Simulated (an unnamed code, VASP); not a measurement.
BeH2 in VASP and in the unnamed code

```
Be H
1.0
    -1.05594    1.05594    4.18551
     1.05594   -1.05594    4.18551
     1.05594    1.05594   -4.18551
Be H
1 2
Direct
  0.00000 0.00000 0.00000
  0.61949 0.61949 0.00000
  0.38051 0.38051 0.00000
```

Change from the starting cell: species swapped into the AlTc2 type (I4/mmm, No. 139).

Alike in both runs: task relaxation of cell and atoms; functional PBE; k mesh 30 × 30 × 30; occupations gaussian, width 0.1 eV; no spin polarisation.

```csv
,VASP,unnamed code
version,VASP 6.6.1,unnamed code
potentials or method,"VASP PAW PBE potentials, release 64 (Be, H), cutoff 600 eV","scalar-relativistic, plane waves, PAW"
valence electrons in the cell,4,4
```

|  | VASP | unnamed code | unnamed code less VASP |
| --- | --- | --- | --- |
| gap on the k mesh at the Fermi level, each at its own relaxed structure (eV) | none | none | - |
| relaxed volume (Å³/atom) | 5.95 | 5.97 | +0.017 |
| relaxed cell length with the largest relative difference (Å) | 4.260 | 4.271 | +0.0112 |

A gap of «none» marks a metal or a gap that the smearing closes.

Run times:

- unnamed code: 79 s of wall time on 1 thread of an AMD EPYC 9R45 (Zen 5), started by `dft run input.yaml --threads 1 --pin off --max-ram 2048MiB --backend cpu --events-out ev --progress --plain --runs-dir out`.

Each time is that of a single run on a shared host, so it is rough. The unnamed code's time covers its whole relaxation, of 9 steps. The unnamed code was a development build.
